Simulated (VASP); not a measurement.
Set up this calculation in VASP 6.6.1, as the native input.

* Task: electric field gradients
* Functional: PBEsol
* Potentials or basis: VASP PAW PBE potentials, release 64 (B, N)
* Cutoff: 520 eV
* k mesh: 11 × 11 × 4
* Occupations: fermi-dirac, width 0.02 eV
* Spin: no spin polarisation
* Dipole correction: no
* Further INCAR settings: ALGO = Normal; EDIFF = 1e-08; NBANDS = 16

The structure of BN lies in POSCAR:

```
BN
1.0
    2.5039917043     -0.0375598756     -0.0375598756
   -1.2845236586      2.1873003646     -0.0137478686
   -0.0999180000     -0.0999180000      6.6612000000
B N
2 2
Direct
    0.3333333333      0.6666666667      0.2500000000
    0.6666666667      0.3333333333      0.7500000000
    0.3333333333      0.6666666667      0.7500000000
    0.6666666667      0.3333333333      0.2500000000
```

This cell differs from its parent crystal: equal xy, yz and zx shear strains of -3 %.

These files were run (other wordings do the same):

INCAR

```
PREC = Accurate
ENCUT = 520
EDIFF = 1E-8
ISMEAR = -1
SIGMA = 0.02
LREAL = False
LASPH = True
NELM = 100
ALGO = Normal
ISIF = 2
LWAVE = False
LCHARG = False
GGA = PS
LEFG = True
NBANDS = 16
```

KPOINTS

```
regular mesh
0
Gamma
  11 11 4
```

Potentials or basis: VASP PAW PBE potentials, release 64 (B, N).

Command:

```sh
$ cat potpaw_PBE.64/B/POTCAR potpaw_PBE.64/N/POTCAR > POTCAR
$ mpirun -np 1 vasp_std > vasp.out
```

Results of the run:

The pressure is 0.9 GPa. The largest force is 0.398 eV/Å. The band gap on the k mesh is 4.12 eV (least direct gap 4.46 eV) and the largest electric field gradient by atom is B +34.6; N -7.6 V/Å².

Caveat: the cell differs from its parent crystal (equal xy, yz and zx shear strains of -3 %); without QUAD_EFG the Cq values of the log hold for a quadrupole moment of 1 mb, not for the nuclei; the PAW data sets were made with another functional, which shifts forces and pressure a little.

Run time: 85 s on 1 thread of Intel(R) Xeon(R) Platinum 8488C (Sapphire Rapids), with other jobs on the host, peak memory 0.23 GiB.
